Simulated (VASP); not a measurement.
# BiTe (P-3m1) in VASP: single point with PBE

Aim: the single point of BiTe with PBE.

Everything below comes from runs of VASP 6.6.1. Logs are shortened: lines on timing, memory, paths and dates and some standing lists are left out, and cuts for length are marked.

**1. The cell of the first run**

It takes space group P-3m1 (No. 164, trigonal). The conventional cell has a = 4.422 Å, b = 4.422 Å, c = 23.809 Å, α = 90.00°, β = 90.00°, γ = 120.00°. Within 4.0 Å of Bi (site symmetry 3m) lie 6 Te at 3.07 to 3.25 Å. Bi (site symmetry 3m) has 6 Te at 3.08 to 3.23 Å within 4.1 Å. Bi (site symmetry 3m) has 3 Bi at 3.06 Å and 3 Te at 3.50 Å within 4.0 Å. Within 4.0 Å of Te (site symmetry 3m) lie 3 Bi at 3.07 Å and 3 Te at 3.58 Å. Within 4.6 Å of Te (site symmetry 3m) lie 6 Bi at 3.23 to 3.25 Å and 12 Te at 4.42 to 4.51 Å. Te (site symmetry 3m) has 6 Bi at 3.08 to 3.50 Å within 4.1 Å.

**2. Single point, PBE (z stretched by -1 %, then relaxed in part)**

The input, INCAR:

```
SYSTEM = BiTe
PREC     = Accurate       ! precision mode
ENCUT    = 520            ! plane-wave cutoff, eV
EDIFF    = 1E-6           ! SCF threshold, eV
ISMEAR   = -1             ! smearing method
SIGMA    = 0.05           ! smearing width, eV
LREAL    = .FALSE.        ! projectors in reciprocal space
LASPH    = .TRUE.         ! aspherical terms in the spheres
NELM     = 80             ! most SCF steps
ALGO     = Normal         ! electronic algorithm
ISIF     = 2              ! what is computed and relaxed
LWAVE    = .FALSE.        ! write WAVECAR
LCHARG   = .TRUE.         ! write CHGCAR
GGA      = PE             ! functional
LVHAR    = .TRUE.       
NBANDS   = 75             ! bands
KPAR     = 4
```

The input, KPOINTS:

```
regular mesh
0
G
  11 11 2
  0 0 0
```

The input, POSCAR:

```
BiTe
1.0
    4.4219981227      0.0000000000      0.0000000000
   -2.2109990613      3.8295627097      0.0000000000
    0.0000000000      0.0000000000     23.8095000000
Bi Te
6 6
Direct
    0.0000000000      0.0000000000      0.1243798785
    0.0000000000      0.0000000000      0.8756201215
    0.3333333333      0.6666666667      0.2918933874
    0.6666666667      0.3333333333      0.7081066126
    0.6666666667      0.3333333333      0.4646972384
    0.3333333333      0.6666666667      0.5353027616
    0.3333333333      0.6666666667      0.0527369459
    0.6666666667      0.3333333333      0.9472630541
    0.6666666667      0.3333333333      0.2086502384
    0.3333333333      0.6666666667      0.7913497616
    0.0000000000      0.0000000000      0.3643817866
    0.0000000000      0.0000000000      0.6356182134
```

Potentials or basis: VASP PAW PBE potentials, release 64 (Bi_d, Te).

The run is started by

```
$ cat potpaw_PBE.64/Bi_d/POTCAR potpaw_PBE.64/Te/POTCAR > POTCAR
$ mpirun -np 4 vasp_std > vasp.out
```

OUTCAR:

```text
SYSTEM = BiTe
   PREC = Accurate
   ENCUT = 520
   EDIFF = 1E-6
   ISMEAR = -1
   LREAL = .FALSE.
   LASPH = .TRUE.
   NELM = 80
   ISIF = 2
   GGA = PE

 ion  position               nearest neighbor table
   1  0.000  0.000  0.124-   7 3.07   7 3.07   7 3.07   9 3.25   9 3.25   9 3.25
   2  0.000  0.000  0.876-   8 3.07   8 3.07   8 3.07  10 3.25  10 3.25  10 3.25
   3  0.333  0.667  0.292-  11 3.08  11 3.08  11 3.08   9 3.23   9 3.23   9 3.23
   4  0.667  0.333  0.708-  12 3.08  12 3.08  12 3.08  10 3.23  10 3.23  10 3.23
   5  0.667  0.333  0.465-   6 3.06   6 3.06   6 3.06  11 3.50  11 3.50  11 3.50
   6  0.333  0.667  0.535-   5 3.06   5 3.06   5 3.06  12 3.50  12 3.50  12 3.50
   7  0.333  0.667  0.053-   1 3.07   1 3.07   1 3.07   8 3.58   8 3.58   8 3.58
   8  0.667  0.333  0.947-   2 3.07   2 3.07   2 3.07   7 3.58   7 3.58   7 3.58
   9  0.667  0.333  0.209-   3 3.23   3 3.23   3 3.23   1 3.25   1 3.25   1 3.25
  10  0.333  0.667  0.791-   4 3.23   4 3.23   4 3.23   2 3.25   2 3.25   2 3.25
  11  0.000  0.000  0.364-   3 3.08   3 3.08   3 3.08   5 3.50   5 3.50   5 3.50
  12  0.000  0.000  0.636-   4 3.08   4 3.08   4 3.08   6 3.50   6 3.50   6 3.50

  LATTYP: Found a hexagonal cell.
 ALAT       =     4.4219981227
 C/A-ratio  =     5.3843306441

  Lattice vectors:

 A1 = (   4.4219981227,   0.0000000000,   0.0000000000)
 A2 = (  -2.2109990613,   3.8295627097,   0.0000000000)
 A3 = (   0.0000000000,   0.0000000000,  23.8095000000)

Analysis of symmetry for initial positions (statically):
=====================================================================
 Subroutine PRICEL returns:
 Original cell was already a primitive cell.

 Routine SETGRP: Setting up the symmetry group for a
 hexagonal supercell.

 Subroutine GETGRP returns: Found 12 space group operations
 (whereof 12 operations were pure point group operations)
 out of a pool of 24 trial point group operations.

The static configuration has the point symmetry D_3d.

Analysis of symmetry for dynamics (positions and initial velocities):
=====================================================================
 Subroutine PRICEL returns:
 Original cell was already a primitive cell.

 Routine SETGRP: Setting up the symmetry group for a
 hexagonal supercell.

 Subroutine GETGRP returns: Found 12 space group operations
 (whereof 12 operations were pure point group operations)
 out of a pool of 24 trial point group operations.

The dynamic configuration has the point symmetry D_3d.

 Subroutine INISYM returns: Found 12 space group operations
 (whereof 12 operations are pure point group operations),
 and found     1 'primitive' translations

----------------------------------------------------------------------------------------

                                     Primitive cell

  volume of cell :     403.1977

  direct lattice vectors                    reciprocal lattice vectors
     4.421998123  0.000000000  0.000000000     0.226142113  0.130563210  0.000000000
    -2.210999061  3.829562710  0.000000000     0.000000000  0.261126420  0.000000000
     0.000000000  0.000000000 23.809500000     0.000000000  0.000000000  0.042000042

  length of vectors
     4.421998123  4.421998123 23.809500000     0.261126420  0.261126420  0.042000042

  position of ions in fractional coordinates (direct lattice)
     0.000000000  0.000000000  0.124379879
     0.000000000  0.000000000  0.875620121
     0.333333333  0.666666667  0.291893387
     0.666666667  0.333333333  0.708106613
     0.666666667  0.333333333  0.464697238
     0.333333333  0.666666667  0.535302762
     0.333333333  0.666666667  0.052736946
     0.666666667  0.333333333  0.947263054
     0.666666667  0.333333333  0.208650238
     0.333333333  0.666666667  0.791349762
     0.000000000  0.000000000  0.364381787
     0.000000000  0.000000000  0.635618213

  ion indices of the primitive-cell ions
   primitive index   ion index
                 1           1
                 2           2
                 3           3
                 4           4
                 5           5
                 6           6
                 7           7
                 8           8
                 9           9
                10          10
                11          11
                12          12

----------------------------------------------------------------------------------------

 KPOINTS: regular mesh

Automatic generation of k-mesh.
 Grid dimensions read from file:
 generate k-points for:   11   11    2

 Generating k-lattice:

  Cartesian coordinates                     Fractional coordinates (reciprocal lattice)
     0.020558374  0.011869383  0.000000000     0.090909091  0.000000000  0.000000000
     0.000000000  0.023738765  0.000000000     0.000000000  0.090909091  0.000000000
     0.000000000  0.000000000  0.021000021     0.000000000  0.000000000  0.500000000

  Length of vectors
     0.023738765  0.023738765  0.021000021

  Shift w.r.t. Gamma in fractional coordinates (k-lattice)
     0.000000000  0.000000000  0.000000000

 Subroutine IBZKPT returns following result:
 ===========================================

 Found     32 irreducible k-points:

 Following reciprocal coordinates:
            Coordinates               Weight
  0.000000  0.000000  0.000000      1.000000
  0.090909 -0.000000  0.000000      6.000000
  0.181818  0.000000  0.000000      6.000000
  0.272727  0.000000  0.000000      6.000000
  0.363636  0.000000  0.000000      6.000000
  0.454545  0.000000  0.000000      6.000000
[... 16 lines left out ...]
  0.090909  0.090909  0.500000      6.000000
  0.181818  0.090909  0.500000     12.000000
 [... further k-points ...]
   k-points           NKPTS =     32   k-points in BZ     NKDIM =     32   number of bands    NBANDS=     75
   number of dos      NEDOS =    301   number of ions     NIONS =     12
   total plane-waves  NPLWV = 233280
   dimension x,y,z NGX =    36 NGY =   36 NGZ =  180
   dimension x,y,z NGXF=    72 NGYF=   72 NGZF=  360
   ions per type =               6   6
   NGX,Y,Z   is equivalent  to a cutoff of  13.53, 13.53, 12.57 a.u.
   NGXF,Y,Z  is equivalent  to a cutoff of  27.07, 27.07, 25.14 a.u.
 SYSTEM =  BiTe
   PREC   = accura    normal or accurate (medium, high low for compatibility)
   ISTART =      0    job   : 0-new  1-cont  2-samecut
   ICHARG =      2    charge: 1-file 2-atom 10-const
   ISPIN  =      1    spin polarized calculation?
   LNONCOLLINEAR =      F non collinear calculations
   LSORBIT =      F    spin-orbit coupling
   LASPH  =      T    aspherical Exc in radial PAW
   ENCUT  =  520.0 eV  38.22 Ry    6.18 a.u.   8.22  8.22 44.27*2*pi/ulx,y,z
   NELM   =     80;   NELMIN=  2; NELMDL= -5     # of ELM steps
   EDIFF  = 0.1E-05   stopping-criterion for ELM
   LREAL  =      F    real-space projection
   EDIFFG = 0.1E-04   stopping-criterion for IOM
   NSW    =      0    number of steps for IOM
   IBRION =     -1    ionic relax: 0-MD 1-quasi-New 2-CG
   NFREE  =      0    steps in history (QN), initial steepest desc. (CG)
   ISIF   =      2    stress and relaxation
   ISYM   =      2    0-nonsym 1-usesym 2-fastsym
   POTIM  = 0.5000    time-step for ionic-motion
   TEBEG  =    0.0;   TEEND  =   0.0 temperature during run
   PSTRESS=    0.0 pullay stress
   NELECT =     126.0000    total number of electrons
   NUPDOWN=      -1.0000    fix difference up-down
   EMIN   =  10.00;   EMAX   =-10.00  energy-range for DOS
   EFERMI =   0.00;   METHOD = LEGACY
   ISMEAR =    -1;   SIGMA  =   0.05  broadening in eV -4-tet -1-fermi 0-gaus
   EFERMI_NEDOS =   21; number of points for ismear=-14 and -15
   IALGO  =     38    algorithm
   IMIX   =      4    mixing-type and parameters
     AMIX     =   0.40;   BMIX     =  1.00
     AMIX_MAG =   1.60;   BMIX_MAG =  1.00
  volume/ion in A,a.u.               =      33.60       226.74
  Fermi-wavevector in a.u.,A,eV,Ry     =   1.110944  2.099381 16.792277  1.234198
  Thomas-Fermi vector in A             =   2.247502
   LORBIT       =      0    0 simple, 1 ext, 2 COOP (PROOUT), +10 PAW based schemes
   GGA     = PE    functional components
   LHFCALC =     F    Hartree Fock is set to
   AEXX    =    0.0000 exact exchange contribution
   IVDW    =     0    specifies the selected vdW correction
   LEPSILON=     F    determine dielectric tensor
   LRPA    =     F    only Hartree local field effects (RPA)
 non-spin polarized calculation
  energy-cutoff  :      520.00
  volume of cell :      403.20
 maximum number of plane-waves:     10919
 NGX is ok and might be reduce to    36

 number of electron     126.0000020 magnetization

 Free energy of the ion-electron system (eV)
  ---------------------------------------------------
  ext. energy  EPLUGINS =         0.00000000
  ---------------------------------------------------
  free energy    TOTEN  =       -44.37467380 eV

  energy without entropy =      -44.37181861  energy(sigma->0) =      -44.37324620

 E-fermi :   6.6462     XC(G=0):  -9.4345

 val. band max:        6.5073639626   @ k =   0.0909  -0.0000   0.5000
 cond. band min:       6.6765564578   @ k =   0.0000   0.0000   0.5000
 fundamental gap:      0.1691924952
 Fermi energy:         6.6461658063

 k-point     1 :       0.0000    0.0000    0.0000
  band No.  band energies     occupation
      1     -16.8603      2.00000
      2     -16.8603      2.00000
      3     -16.8603      2.00000
      4     -16.8603      2.00000
      5     -16.8517      2.00000
      6     -16.8516      2.00000
[... 67 lines left out ...]
     74       8.1696      0.00000
     75       8.1848      0.00000

 k-point     2 :       0.0909   -0.0000    0.0000
  band No.  band energies     occupation
      1     -16.8609      2.00000
      2     -16.8609      2.00000
      3     -16.8596      2.00000
      4     -16.8596      2.00000
      5     -16.8512      2.00000
      6     -16.8511      2.00000
[... 67 lines left out ...]
     74       8.4652      0.00000
     75       8.5457      0.00000

 k-point     3 :       0.1818    0.0000    0.0000
  band No.  band energies     occupation
      1     -16.8628      2.00000
      2     -16.8628      2.00000
      3     -16.8577      2.00000
      4     -16.8577      2.00000
      5     -16.8504      2.00000
      6     -16.8503      2.00000
[... 1627 lines left out ...]
     74       8.7615      0.00000
     75       8.9956      0.00000

 k-point    24 :       0.1818    0.0909    0.5000
  band No.  band energies     occupation
      1     -16.8639      2.00000
      2     -16.8639      2.00000
      3     -16.8571      2.00000
      4     -16.8571      2.00000
      5     -16.8504      2.00000
      6     -16.8504      2.00000
[... 67 lines left out ...]
     74       9.3566      0.00000
     75       9.4254      0.00000

 [... further k-points ...]

------------------------ aborting loop because EDIFF is reached ----------------------------------------

  FORCE on cell =-STRESS in cart. coord.  units (eV):
  Direction    XX          YY          ZZ          XY          YZ          ZX
  --------------------------------------------------------------------------------------
  -------------------------------------------------------------------------------------
  Total        5.9371214      5.9371214      6.3840612      0.0000000      0.0000000     -0.0000000
  in kB       23.5922032     23.5922032     25.3681976      0.0000000      0.0000000     -0.0000000
  external PRESSURE =      24.1842013 kB  Pullay stress =       0.0000000 kB

 VOLUME and BASIS-vectors are now :
 -----------------------------------------------------------------------------
  energy-cutoff  :      520.00
  volume of cell :      403.20
      direct lattice vectors                 reciprocal lattice vectors
     4.421998123  0.000000000  0.000000000     0.226142113  0.130563210  0.000000000
    -2.210999061  3.829562710  0.000000000     0.000000000  0.261126420  0.000000000
     0.000000000  0.000000000 23.809500000     0.000000000  0.000000000  0.042000042

 POSITION                                       TOTAL-FORCE (eV/Angst)
 -----------------------------------------------------------------------------------
      0.00000      0.00000      2.96142         0.000000      0.000000      0.014823
      0.00000      0.00000     20.84808        -0.000000      0.000000     -0.014823
     -0.00000      2.55304      6.94984         0.000000      0.000000     -0.014846
      2.21100      1.27652     16.85966         0.000000     -0.000000      0.014846
      2.21100      1.27652     11.06421         0.000000      0.000000     -0.012864
     -0.00000      2.55304     12.74529        -0.000000     -0.000000      0.012864
     -0.00000      2.55304      1.25564         0.000000     -0.000000     -0.014448
      2.21100      1.27652     22.55386        -0.000000      0.000000      0.014448
      2.21100      1.27652      4.96786         0.000000      0.000000      0.000024
     -0.00000      2.55304     18.84164        -0.000000     -0.000000     -0.000024
      0.00000      0.00000      8.67575        -0.000000      0.000000      0.009709
      0.00000      0.00000     15.13375        -0.000000     -0.000000     -0.009709
 -----------------------------------------------------------------------------------
    total drift:                                0.000000      0.000000     -0.000000

  FREE ENERGIE OF THE ION-ELECTRON SYSTEM (eV)
  ---------------------------------------------------
  free  energy   TOTEN  =       -44.3746737975 eV

  energy  without entropy=      -44.3718186060  energy(sigma->0) =      -44.37324620
```

Wall time 5.9 min (4 MPI ranks of AMD EPYC 7R13 (Zen 3), shared host); peak memory 0.92 GiB.

What came out:

| Property | Result |
| --- | --- |
| Free energy | -44.3747 eV |
| Pressure | 2.4 GPa |
| Largest force | 0.015 eV/Å |
| Band gap on the k mesh | 0.17 eV (least direct gap 0.22 eV) |

Forces on the atoms (eV/Å):
```
Bi   0.000  0.000  0.015
Bi   0.000  0.000 -0.015
Bi   0.000  0.000 -0.015
Bi   0.000  0.000  0.015
Bi   0.000  0.000 -0.013
Bi   0.000  0.000  0.013
Te   0.000  0.000 -0.014
Te   0.000  0.000  0.014
Te   0.000  0.000  0.000
Te   0.000  0.000  0.000
Te   0.000  0.000  0.010
Te   0.000  0.000 -0.010
```

Stress tensor (GPa, compression positive):
```
2.36 0.00 0.00
0.00 2.36 0.00
0.00 0.00 2.54
```

Levels at points of the mesh, in eV from the valence-band top:
```csv
k point,band 60,band 61,band 62,band 63,band 64,band 65,band 66,band 67
"(0.00, 0.00, 0.00)",-0.48,-0.36,-0.36,-0.13,0.27,0.51,0.51,0.61
"(0.00, 0.00, 0.50)",-0.50,-0.34,-0.34,-0.05,0.17,0.39,0.39,0.80
```

Caveat: the cell differs from its parent crystal (z stretched by -1 %, then relaxed in part); spin-orbit coupling is left out, which moves the levels of the heavy elements. A k mesh can miss the band edges.
